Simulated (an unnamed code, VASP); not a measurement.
## One calculation of In3P, two programs

INCAR

```
SYSTEM = In3P
ALGO     = Normal         ! electronic algorithm
EDIFF    = 1E-6           ! SCF threshold, eV
ENCUT    = 520            ! plane-wave cutoff, eV
GGA      = PE             ! functional
ISIF     = 2              ! what is computed and relaxed
ISMEAR   = 0              ! smearing method
LASPH    = .True.         ! aspherical terms in the spheres
LCHARG   = .True.         ! write CHGCAR
LELF     = .True.         ! ELF
LREAL    = .False.        ! projectors in reciprocal space
LVHAR    = .True.       
LWAVE    = .False.        ! write WAVECAR
NBANDS   = 30             ! bands
NELM     = 60             ! most SCF steps
PREC     = Accurate       ! precision mode
SIGMA    = 0.1            ! smearing width, eV
```

Contents of KPOINTS:

```
k-points
0
Gamma
  6 6 4
  0 0 0
```

POSCAR

```
In3P
1.0
    4.8495012900      0.0000000000      0.0000000000
   -2.4247506400      4.1997913100      0.0000000000
    0.0000000000      0.0000000000      5.0734413700
In P
3 1
Direct
    0.5000000000      0.0000000000      0.0000000000
    0.0000000000      0.5000000000      0.0000000000
    0.5000000000      0.5000000000      0.0000000000
    0.0000000000      0.0000000000      0.5000000000
```

Input for the unnamed code:

```yaml
crystal:
  lattice:
    - [4.84950129, 0.0, 0.0]
    - [-2.42475064, 4.19979131, 0.0]
    - [0.0, 0.0, 5.07344137]
  atoms:
    - { symbol: In, position: [0.5, 0.0, 0.0] }
    - { symbol: In, position: [0.0, 0.5, 0.0] }
    - { symbol: In, position: [0.5, 0.5, 0.0] }
    - { symbol: P, position: [0.0, 0.0, 0.5] }
basis:
  ecutwfc: 420
kpoints:
  mp_grid: { grid: [6, 6, 4] }
hamiltonian:
  xc: pbe
scf:
  occupations: { method: gaussian, width: 0.1 }
  lower_state_search: "off"
output:
  forces: true
  stress: true
  eigenvalues: true
```

Alike in both runs: task single point; functional PBE; k mesh 6 × 6 × 4; occupations gaussian, width 0.1 eV; no spin polarisation.

```csv
,VASP,unnamed code
version,VASP 6.6.1,unnamed code
potentials or method,"VASP PAW PBE potentials, release 64 (In_d, P)","scalar-relativistic, plane waves, PAW"
plane-wave cutoff (eV),520,420
valence electrons in the cell,44,44
```

VASP gave:

```
gap on the k mesh at the Fermi level (eV)                     : none
pressure (GPa)                                                : 25.2
traceless stress, the component that is largest in VASP (GPa) : -33.54
```

What did the unnamed code give for the same quantities?

gap on the k mesh at the Fermi level (eV): none; pressure (GPa): 25.1; traceless stress, the component that is largest in VASP (GPa): -33.49.

A gap of «none» marks a metal or a gap that the smearing closes.

Run times:

|  | unnamed code | VASP |
| --- | --- | --- |
| wall time | 2.3 s | not given |
| run on | 1 thread | 1 core |
| processor | Intel Xeon Platinum 8488C (Sapphire Rapids) | Intel Xeon 6975P-C (Granite Rapids) |
| launch command | `dft run input.yaml --threads 1 --pin off --max-ram 2560MiB --backend cpu --events-out ev --progress --plain --runs-dir out` | `mpirun -np 1 vasp_std > vasp.out` |

Each run was timed once on a shared host, so it is rough. A run may also have computed things that aren't shown. The unnamed code was a development build.
